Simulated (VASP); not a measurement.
Here is a VASP 6.6.1 calculation.

File INCAR:

```
PREC = Accurate
ENCUT = 520
EDIFF = 1E-6
ISMEAR = 0
SIGMA = 0.05
LREAL = False
LASPH = True
NELM = 120
ALGO = Normal
ISIF = 2
LWAVE = False
LCHARG = False
LDIPOL = True
IDIPOL = 3
DIPOL = 0.5 0.5 0.289
GGA = PE
IVDW = 12
NBANDS = 72
ISYM = 0
GGA_COMPAT = False
NELMDL = -8
```

KPOINTS

```
Automatic mesh
0
Gamma
  6 4 1
```

The input POSCAR:

```
C25O
1.0
    4.9311586502      0.0000000000      0.0000000000
   -2.4655793251      6.7895556517      0.0000000000
    0.0000000000      0.0000000000     24.0859273492
C O
25 1
Direct
    0.2500000000      0.0000000000      0.1660720778
    0.2500000000      0.5000000000      0.1660720778
    0.7500000000      0.0000000000      0.1660720778
    0.7500000000      0.5000000000      0.1660720778
    0.0000000000      0.0000000000      0.1955956979
    0.0000000000      0.5000000000      0.1955956979
    0.5000000000      0.0000000000      0.1955956979
    0.5000000000      0.5000000000      0.1955956979
    0.0000000000      0.0000000000      0.2546772037
    0.0000000000      0.5000000000      0.2546772037
    0.5000000000      0.0000000000      0.2546772037
    0.5000000000      0.5000000000      0.2546772037
    0.2500000000      0.0000000000      0.2834904297
    0.2500000000      0.5000000000      0.2834904297
    0.7500000000      0.0000000000      0.2834904297
    0.7500000000      0.5000000000      0.2834904297
    0.2500000000      0.0000000000      0.3453287427
    0.2500000000      0.5000000000      0.3453287427
    0.7500000000      0.0000000000      0.3453287427
    0.7500000000      0.5000000000      0.3453287427
    0.0000000000      0.0000000000      0.3710020054
    0.0000000000      0.5000000000      0.3710020054
    0.5000000000      0.0000000000      0.3710020054
    0.5000000000      0.5000000000      0.3710020054
    0.1250000000      0.2500000000      0.5474535881
    0.1250000000      0.2500000000      0.4997078657
```

Potentials or basis: VASP PAW PBE potentials, release 64 (C, O).

Command:

```bash
$ cat potpaw_PBE.64/C/POTCAR potpaw_PBE.64/O/POTCAR > POTCAR
$ mpirun -np 1 vasp_std > vasp.out
```

Question: What does it give for the band gap on the k mesh?

Answer: Zero (bands 53 and 54 overlap by 0.08 eV).

Question: Predict the largest force.

Answer: 3.434 eV/Å.

Forces in eV/Å, atoms in the order of the input:
```
C    0.003  0.001  1.816
C    0.000  0.000  1.818
C   -0.003  0.001  1.816
C    0.000 -0.002  1.815
C    0.000  0.001 -3.434
C   -0.002 -0.001 -3.433
C    0.000  0.000 -3.433
C    0.002 -0.001 -3.433
C    0.000  0.000  1.570
C   -0.006  0.001  1.573
C    0.000 -0.002  1.576
C    0.006  0.001  1.573
C   -0.006  0.002  0.008
C    0.000 -0.003  0.013
C    0.006  0.002  0.008
C    0.000 -0.001  0.005
C    0.001  0.008  0.013
C    0.000 -0.008  0.038
C   -0.001  0.008  0.013
C    0.000 -0.004 -0.016
C    0.000 -0.028 -0.002
C   -0.019  0.011  0.036
C    0.000 -0.003  0.066
C    0.019  0.011  0.036
C    0.000 -0.001 -0.739
O    0.000  0.006  0.696
```

The PBE+D3(BJ) single point behind this (26 atoms in its input) took 30 min on one MPI rank of Intel Xeon 6975P-C (Granite Rapids). The host was shared, so the time is rough.
